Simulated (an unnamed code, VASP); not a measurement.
# One calculation of Te2Mo, two programs

```
Te Mo
1.0
     3.51820    0.00000    0.00000
    -1.75910    3.04685    0.00000
     0.00000    0.00000   14.25307
Te Mo
4 2
Cartesian
  0.0000 2.0312 8.8716
  1.7591 1.0156 1.7451
  0.0000 2.0312 12.5080
  1.7591 1.0156 5.3814
  0.0000 2.0312 3.5633
  1.7591 1.0156 10.6898
```

Change from the starting cell: z stretched by +2 %, ions relaxed.

Alike in both runs: functional PBE; k mesh 14 × 14 × 3; occupations fermi-dirac, width 0.02 eV; no spin polarisation.

The unnamed code relaxed the structure, and its values are those at the end. VASP's run is a single point on that final structure, the one shown.

|  | VASP | unnamed code |
| --- | --- | --- |
| version | VASP 6.6.1 | unnamed code |
| potentials or method | VASP PAW PBE potentials, release 64 (Te, Mo_sv) | plane-wave PAW, scalar-relativistic |
| plane-wave cutoff (eV) | 520 | 420 |
| valence electrons in the cell | 52 | 92 |

The unnamed code gave:

```
gap on the k mesh at the Fermi level (eV) : 0.84
pressure (GPa)                            : 1.7
rms of the force components (eV/Å)        : 0.000
```

**Question.** Which values does VASP return?

**Answer.** gap on the k mesh at the Fermi level (eV): 0.84; pressure (GPa): 1.7; rms of the force components (eV/Å): 0.006.

VASP's potentials hold 52 valence electrons a cell and the unnamed code's 92, so a difference there can come from the potentials and not from the codes. The unnamed code's warnings: stress scf threshold loose.

Spin-orbit coupling is off throughout.

Cost of the runs:

|  | unnamed code | VASP |
| --- | --- | --- |
| wall time | 53 s | not given |
| run on | 1 thread | 1 core |
| processor | Intel Xeon 6975P-C (Granite Rapids) | AMD EPYC 9R45 (Zen 5) |
| launch command | `dft run input.yaml --threads 1 --pin off --max-ram 3072MiB --backend cpu --events-out ev --progress --plain --runs-dir out` | `mpirun -np 1 vasp_std > vasp.out` |

Each time is that of a single run on a host shared with other jobs, which can slow it. The unnamed code's time covers its whole relaxation, of 4 steps. The unnamed code was a development build.
